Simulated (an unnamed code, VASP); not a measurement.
## PtSe2 in VASP and in the unnamed code

```xyz
3
Lattice="3.6102 0.0000 0.0000 -1.8051 3.1265 0.0000 0.0000 0.0000 30.0621" Properties=species:S:1:pos:R:3 pbc="T T T"
Pt    0.0000    0.0000    9.0000
Se    0.0000    2.0844   10.3692
Se    1.8051    1.0422    7.6308
```

Change from the starting cell: hydrostatic strain -2.5%.

Alike in both runs: task single point; functional r2SCAN; k mesh 12 × 12 × 1; no spin polarisation.

|  | VASP | unnamed code |
| --- | --- | --- |
| version | VASP 6.6.1 | unnamed code |
| potentials or method | VASP PAW PBE potentials, release 64 (Pt, Se) | plane waves, PAW |
| plane-wave cutoff (eV) | 520 | 500 |
| occupations | gaussian, width 0.01 eV | fixed |
| valence electrons in the cell | 22 | 50 |

|  | VASP | unnamed code | unnamed code less VASP |
| --- | --- | --- | --- |
| gap on the k mesh at the Fermi level (eV) | 1.43 | 1.44 | +0.008 |
| rms of the force components (eV/Å) | 0.007 | 0.000 | -0.0066 |

VASP's potentials were made for PBE, not for r2SCAN. Atom by atom the forces differ by 0.007 eV/Å (rms over components). VASP's potentials hold 22 valence electrons a cell and the unnamed code's 50, so a difference there can come from the potentials and not from the codes. The unnamed code's warnings: xc potential rough in thin density.

Neither program's run includes spin-orbit coupling.

Cost of the runs:

|  | VASP | unnamed code |
| --- | --- | --- |
| wall time | not given | 11 s |
| run on | 1 core | 4 threads |
| processor | Intel Xeon Platinum 8259CL (Skylake/Cascade Lake) | Arm Neoverse V2 |
| launch command | `mpirun -np 1 vasp_std > vasp.out` | `dft run input.yaml --threads 4 --pin off --max-ram 5529MiB --backend cpu --events-out ev --progress --plain --runs-dir out` |

Each time is that of a single run on a shared host, so it is rough. A run may also have computed things that aren't shown. The unnamed code was a development build.
